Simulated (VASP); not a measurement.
# CrN2 (Pnnm) in VASP: notebook

The runs below take CrN2 through single point, with PBEsol.

All numbers are computed with VASP 6.6.1; they aren't measurements. Logs are shortened: lines on timing, memory, paths and dates and some standing lists are left out, and cuts for length are marked.

### Step 1. The cell of the first run

Symmetry: Pnnm, No. 58, orthorhombic system. The conventional cell has a = 3.902 Å, b = 4.810 Å, c = 2.784 Å, α = 90.00°, β = 90.00°, γ = 90.00°. Within 2.9 Å of Cr (site symmetry 2/m) lie 12 N at 2.04 to 2.88 Å and 2 Cr at 2.78 Å. N (site symmetry m) has 1 N at 1.35 Å within 1.8 Å.

### Step 2. Single point, PBEsol, collinear spin, ferromagnetic start

INCAR

```
PREC = Accurate
ENCUT = 700
EDIFF = 1E-6
ISMEAR = -1
SIGMA = 0.05
LREAL = False
LASPH = True
NELM = 200
ALGO = Normal
ISIF = 2
LWAVE = False
LCHARG = False
ISPIN = 2
MAGMOM = 0.75 0.75 0 0 0 0
LORBIT = 11
NUPDOWN = 1.5
LMAXMIX = 4
GGA = PS
NBANDS = 37
GGA_COMPAT = False
```

KPOINTS

```
regular mesh
0
Gamma
  6 5 8
```

POSCAR

```
CrN2
1.0
    3.9017860000      0.0000000000      0.0000000000
    0.0000000000      4.8095120000      0.0000000000
    0.0000000000      0.0000000000      2.7841700000
Cr N
2 4
Direct
    0.0000000000      0.0000000000      0.0000000000
    0.5000000000      0.5000000000      0.5000000000
    0.8661700000      0.5887750000      0.0000000000
    0.1338300000      0.4112250000      0.0000000000
    0.3661700000      0.9112250000      0.5000000000
    0.6338300000      0.0887750000      0.5000000000
```

Potentials or basis: VASP PAW PBE potentials, release 64 (Cr_sv, N).

Command:

```console
cat potpaw_PBE.64/Cr_sv/POTCAR potpaw_PBE.64/N/POTCAR > POTCAR
mpirun -np 1 vasp_std > vasp.out
```

OUTCAR:

```text
PREC = Accurate
   ENCUT = 700
   EDIFF = 1E-6
   ISMEAR = -1
   LREAL = False
   LASPH = True
   NELM = 200
   ISIF = 2
   ISPIN = 2
   LORBIT = 11
   NUPDOWN = 1.5
   GGA = PS

 ion  position               nearest neighbor table
   1  0.000  0.000  0.000-   5 2.04   6 2.04   5 2.04   6 2.04   3 2.05   4 2.05
   2  0.500  0.500  0.500-   3 2.04   4 2.04   3 2.04   4 2.04   5 2.05   6 2.05
   3  0.866  0.589  0.000-   4 1.35   2 2.04   2 2.04   1 2.05
   4  0.134  0.411  0.000-   3 1.35   2 2.04   2 2.04   1 2.05
   5  0.366  0.911  0.500-   6 1.35   1 2.04   1 2.04   2 2.05
   6  0.634  0.089  0.500-   5 1.35   1 2.04   1 2.04   2 2.05

  LATTYP: Found a simple orthorhombic cell.
 ALAT       =     2.7841700000
 B/A-ratio  =     1.4014180169
 C/A-ratio  =     1.7274491141

  Lattice vectors:

 A1 = (   0.0000000000,   0.0000000000,   2.7841700000)
 A2 = (   3.9017860000,   0.0000000000,   0.0000000000)
 A3 = (   0.0000000000,   4.8095120000,   0.0000000000)

Analysis of symmetry for initial positions (statically):
=====================================================================
 Subroutine PRICEL returns:
 Original cell was already a primitive cell.

 Routine SETGRP: Setting up the symmetry group for a
 simple orthorhombic supercell.

 Subroutine GETGRP returns: Found  8 space group operations
 (whereof  4 operations were pure point group operations)
 out of a pool of  8 trial point group operations.

The static configuration has the point symmetry C_2h.
 The point group associated with its full space group is D_2h.

Analysis of symmetry for dynamics (positions and initial velocities):
=====================================================================
 Subroutine PRICEL returns:
 Original cell was already a primitive cell.

 Routine SETGRP: Setting up the symmetry group for a
 simple orthorhombic supercell.

 Subroutine GETGRP returns: Found  8 space group operations
 (whereof  4 operations were pure point group operations)
 out of a pool of  8 trial point group operations.

The dynamic configuration has the point symmetry C_2h.
 The point group associated with its full space group is D_2h.

Analysis of structural, dynamic, and magnetic symmetry:
=====================================================================
 Subroutine PRICEL returns:
 Original cell was already a primitive cell.

 Routine SETGRP: Setting up the symmetry group for a
 simple orthorhombic supercell.

 Subroutine GETGRP returns: Found  8 space group operations
 (whereof  4 operations were pure point group operations)
 out of a pool of  8 trial point group operations.

The overall configuration has the point symmetry C_2h.
 The point group associated with its full space group is D_2h.

 Subroutine INISYM returns: Found  8 space group operations
 (whereof  4 operations are pure point group operations),
 and found     1 'primitive' translations

----------------------------------------------------------------------------------------

                                     Primitive cell

  volume of cell :      52.2469

  direct lattice vectors                    reciprocal lattice vectors
     3.901786000  0.000000000  0.000000000     0.256292887  0.000000000  0.000000000
     0.000000000  4.809512000  0.000000000     0.000000000  0.207921303  0.000000000
     0.000000000  0.000000000  2.784170000     0.000000000  0.000000000  0.359173470

  length of vectors
     3.901786000  4.809512000  2.784170000     0.256292887  0.207921303  0.359173470

  position of ions in fractional coordinates (direct lattice)
     0.000000000  0.000000000  0.000000000
     0.500000000  0.500000000  0.500000000
     0.866170000  0.588775000  0.000000000
     0.133830000  0.411225000  0.000000000
     0.366170000  0.911225000  0.500000000
     0.633830000  0.088775000  0.500000000

  ion indices of the primitive-cell ions
   primitive index   ion index
                 1           1
                 2           2
                 3           3
                 4           4
                 5           5
                 6           6

----------------------------------------------------------------------------------------

 KPOINTS: regular mesh

Automatic generation of k-mesh.
 Grid dimensions read from file:
 generate k-points for:    6    5    8

 Generating k-lattice:

  Cartesian coordinates                     Fractional coordinates (reciprocal lattice)
     0.042715481  0.000000000  0.000000000     0.166666667  0.000000000  0.000000000
     0.000000000  0.041584261  0.000000000     0.000000000  0.200000000  0.000000000
     0.000000000  0.000000000  0.044896684     0.000000000  0.000000000  0.125000000

  Length of vectors
     0.042715481  0.041584261  0.044896684

  Shift w.r.t. Gamma in fractional coordinates (k-lattice)
     0.000000000  0.000000000  0.000000000

 Subroutine IBZKPT returns following result:
 ===========================================

 Found     60 irreducible k-points:

 Following reciprocal coordinates:
            Coordinates               Weight
  0.000000  0.000000  0.000000      1.000000
  0.166667  0.000000  0.000000      2.000000
  0.333333  0.000000  0.000000      2.000000
  0.500000  0.000000  0.000000      1.000000
  0.000000  0.200000  0.000000      2.000000
  0.166667  0.200000  0.000000      4.000000
[... 16 lines left out ...]
  0.333333  0.400000  0.125000      8.000000
  0.500000  0.400000  0.125000      4.000000
 [... further k-points ...]
   k-points           NKPTS =     60   k-points in BZ     NKDIM =     60   number of bands    NBANDS=     37
   number of dos      NEDOS =    301   number of ions     NIONS =      6
   total plane-waves  NPLWV =  36288
   dimension x,y,z NGX =    36 NGY =   42 NGZ =   24
   dimension x,y,z NGXF=    72 NGYF=   84 NGZF=   48
   ions per type =               2   4
   NGX,Y,Z   is equivalent  to a cutoff of  15.34, 14.52, 14.33 a.u.
   NGXF,Y,Z  is equivalent  to a cutoff of  30.68, 29.04, 28.66 a.u.
 SYSTEM =  unknown system
   PREC   = accura    normal or accurate (medium, high low for compatibility)
   ISTART =      0    job   : 0-new  1-cont  2-samecut
   ICHARG =      2    charge: 1-file 2-atom 10-const
   ISPIN  =      2    spin polarized calculation?
   LNONCOLLINEAR =      F non collinear calculations
   LSORBIT =      F    spin-orbit coupling
   LASPH  =      T    aspherical Exc in radial PAW
   ENCUT  =  700.0 eV  51.45 Ry    7.17 a.u.   8.42 10.38  6.01*2*pi/ulx,y,z
   NELM   =    200;   NELMIN=  2; NELMDL= -5     # of ELM steps
   EDIFF  = 0.1E-05   stopping-criterion for ELM
   LREAL  =      F    real-space projection
   EDIFFG = 0.1E-04   stopping-criterion for IOM
   NSW    =      0    number of steps for IOM
   IBRION =     -1    ionic relax: 0-MD 1-quasi-New 2-CG
   NFREE  =      0    steps in history (QN), initial steepest desc. (CG)
   ISIF   =      2    stress and relaxation
   ISYM   =      2    0-nonsym 1-usesym 2-fastsym
   POTIM  = 0.5000    time-step for ionic-motion
   TEBEG  =    0.0;   TEEND  =   0.0 temperature during run
   PSTRESS=    0.0 pullay stress
   NELECT =      48.0000    total number of electrons
   NUPDOWN=       1.5000    fix difference up-down
   EMIN   =  10.00;   EMAX   =-10.00  energy-range for DOS
   EFERMI =   0.00;   METHOD = LEGACY
   ISMEAR =    -1;   SIGMA  =   0.05  broadening in eV -4-tet -1-fermi 0-gaus
   EFERMI_NEDOS =   21; number of points for ismear=-14 and -15
   IALGO  =     38    algorithm
   IMIX   =      4    mixing-type and parameters
     AMIX     =   0.40;   BMIX     =  1.00
     AMIX_MAG =   1.60;   BMIX_MAG =  1.00
  volume/ion in A,a.u.               =       8.71        58.76
  Fermi-wavevector in a.u.,A,eV,Ry     =   1.591482  3.007466 34.461057  2.532816
  Thomas-Fermi vector in A             =   2.690016
   LORBIT       =     11    0 simple, 1 ext, 2 COOP (PROOUT), +10 PAW based schemes
   GGA     = PS    functional components
   LHFCALC =     F    Hartree Fock is set to
   AEXX    =    0.0000 exact exchange contribution
   IVDW    =     0    specifies the selected vdW correction
   LEPSILON=     F    determine dielectric tensor
   LRPA    =     F    only Hartree local field effects (RPA)
 spin polarized calculation
  energy-cutoff  :      700.00
  volume of cell :       52.25
 maximum number of plane-waves:      2228
 NGX is ok and might be reduce to    36

 number of electron      48.0000026 magnetization       1.5000001

 Free energy of the ion-electron system (eV)
  ---------------------------------------------------
  ext. energy  EPLUGINS =         0.00000000
  ---------------------------------------------------
  free energy    TOTEN  =       -55.26666589 eV

  energy without entropy =      -55.20657709  energy(sigma->0) =      -55.23662149

 E-fermi :   9.7113     XC(G=0): -12.9634

 val. band max:        9.7037342301   @ k =   0.1667   0.4000   0.2500
 cond. band min:       9.3235738976   @ k =   0.0000   0.4000   0.5000
 fundamental gap:     -0.3801603325
 Fermi energy:         9.3189412516

 spin component 1

 k-point     1 :       0.0000    0.0000    0.0000
  band No.  band energies     occupation
      1     -62.6073      1.00000
      2     -62.6005      1.00000
      3     -34.1788      1.00000
      4     -34.1232      1.00000
      5     -34.1039      1.00000
      6     -34.0697      1.00000
[... 28 lines left out ...]
     35      18.2999      0.00000
     36      20.2969      0.00000

 k-point     2 :       0.1667    0.0000    0.0000
  band No.  band energies     occupation
      1     -62.6068      1.00000
      2     -62.6009      1.00000
      3     -34.1750      1.00000
      4     -34.1268      1.00000
      5     -34.1036      1.00000
      6     -34.0740      1.00000
[... 28 lines left out ...]
     35      19.5794      0.00000
     36      19.8175      0.00000
[... 817 lines left out ...]
     35      19.6796      0.00000
     36      20.7172      0.00000

 k-point    24 :       0.5000    0.4000    0.1250
  band No.  band energies     occupation
      1     -62.6004      1.00000
      2     -62.6004      1.00000
      3     -34.1580      1.00000
      4     -34.1580      1.00000
      5     -34.0798      1.00000
      6     -34.0798      1.00000
[... 28 lines left out ...]
     35      19.5344      0.00000
     36      19.5344      0.00000

 [... further k-points ...]

 spin component 2

 k-point     1 :       0.0000    0.0000    0.0000
  band No.  band energies     occupation
      1     -61.7451      1.00000
      2     -61.7382      1.00000
      3     -33.4853      1.00000
      4     -33.4728      1.00000
      5     -33.1521      1.00000
      6     -33.0975      1.00000
[... 28 lines left out ...]
     35      18.3351      0.00000
     36      20.5826      0.00000

 k-point     2 :       0.1667    0.0000    0.0000
  band No.  band energies     occupation
      1     -61.7446      1.00000
      2     -61.7386      1.00000
      3     -33.4843      1.00000
      4     -33.4735      1.00000
      5     -33.1484      1.00000
      6     -33.1012      1.00000
[... 28 lines left out ...]
     35      19.8314      0.00000
     36      19.8854      0.00000
[... 817 lines left out ...]
     35      19.8571      0.00000
     36      20.8445      0.00000

 k-point    24 :       0.5000    0.4000    0.1250
  band No.  band energies     occupation
      1     -61.7379      1.00000
      2     -61.7379      1.00000
      3     -33.5125      1.00000
      4     -33.5125      1.00000
      5     -33.1256      1.00000
      6     -33.1256      1.00000
[... 28 lines left out ...]
     35      19.6654      0.00000
     36      19.6654      0.00000

 [... further k-points ...]

 [bands above 36 left out]

------------------------ aborting loop because EDIFF is reached ----------------------------------------

  FORCE on cell =-STRESS in cart. coord.  units (eV):
  Direction    XX          YY          ZZ          XY          YZ          ZX
  --------------------------------------------------------------------------------------
  -------------------------------------------------------------------------------------
  Total       -3.6002316     -5.5853245     -6.4807093      0.0000000      0.0000000      0.0000000
  in kB     -110.4029835   -171.2768954   -198.7343393      0.0000000      0.0000000      0.0000000
  external PRESSURE =    -160.1380727 kB  Pullay stress =       0.0000000 kB

 VOLUME and BASIS-vectors are now :
 -----------------------------------------------------------------------------
  energy-cutoff  :      700.00
  volume of cell :       52.25
      direct lattice vectors                 reciprocal lattice vectors
     3.901786000  0.000000000  0.000000000     0.256292887  0.000000000  0.000000000
     0.000000000  4.809512000  0.000000000     0.000000000  0.207921303  0.000000000
     0.000000000  0.000000000  2.784170000     0.000000000  0.000000000  0.359173470

 POSITION                                       TOTAL-FORCE (eV/Angst)
 -----------------------------------------------------------------------------------
      0.00000      0.00000      0.00000         0.000000      0.000000      0.000000
      1.95089      2.40476      1.39209         0.000000      0.000000      0.000000
      3.37961      2.83172      0.00000        -0.160548      0.066399      0.000000
      0.52218      1.97779      0.00000         0.160548     -0.066399      0.000000
      1.42872      4.38255      1.39209        -0.160548     -0.066399      0.000000
      2.47307      0.42696      1.39209         0.160548      0.066399      0.000000
 -----------------------------------------------------------------------------------
    total drift:                                0.000000      0.000000      0.000000

  FREE ENERGIE OF THE ION-ELECTRON SYSTEM (eV)
  ---------------------------------------------------
  free  energy   TOTEN  =       -55.2666658899 eV

  energy  without entropy=      -55.2065770881  energy(sigma->0) =      -55.23662149

 total charge

# of ion       s       p       d       tot
------------------------------------------
    1        2.146   6.021   3.516  11.684
    2        2.146   6.021   3.516  11.684
    3        1.243   2.468   0.000   3.711
    4        1.243   2.468   0.000   3.711
    5        1.243   2.468   0.000   3.711
    6        1.243   2.468   0.000   3.711
--------------------------------------------------
tot          9.265  21.912   7.033  38.210

 magnetization (x)

# of ion       s       p       d       tot
------------------------------------------
    1        0.003   0.001   0.769   0.773
    2        0.003   0.001   0.769   0.773
    3       -0.001  -0.051   0.000  -0.052
    4       -0.001  -0.051   0.000  -0.052
    5       -0.001  -0.051   0.000  -0.052
    6       -0.001  -0.051   0.000  -0.052
--------------------------------------------------
tot          0.001  -0.201   1.537   1.337
```

Wall time 2.5 min (1 thread of Intel Xeon 6975P-C (Granite Rapids), shared host); peak memory 0.38 GiB.

What came out:

| Property | Result |
| --- | --- |
| Free energy | -55.2667 eV |
| Pressure | -16.0 GPa |
| Largest force | 0.174 eV/Å |
| Net moment | 1.50 μB per cell |
| Site moments | Cr +0.77; N -0.05 μB |
| Valence electrons inside the program's atomic spheres | Cr 11.68; N 3.71 |

Forces on the atoms (eV/Å):
```
Cr   0.000  0.000  0.000
Cr   0.000  0.000  0.000
N   -0.161  0.066  0.000
N    0.161 -0.066  0.000
N   -0.161 -0.066  0.000
N    0.161  0.066  0.000
```

Caveat: the stress differs along the axes, from -20 to -11 GPa; the PAW data sets were made with another functional, which shifts forces and pressure a little; the total moment is fixed, so each spin has its own Fermi level and the state may be an excited one; the run started ferromagnetic, and an antiferromagnetic order may lie lower in energy.

(Part 1 of 2 ends here.)
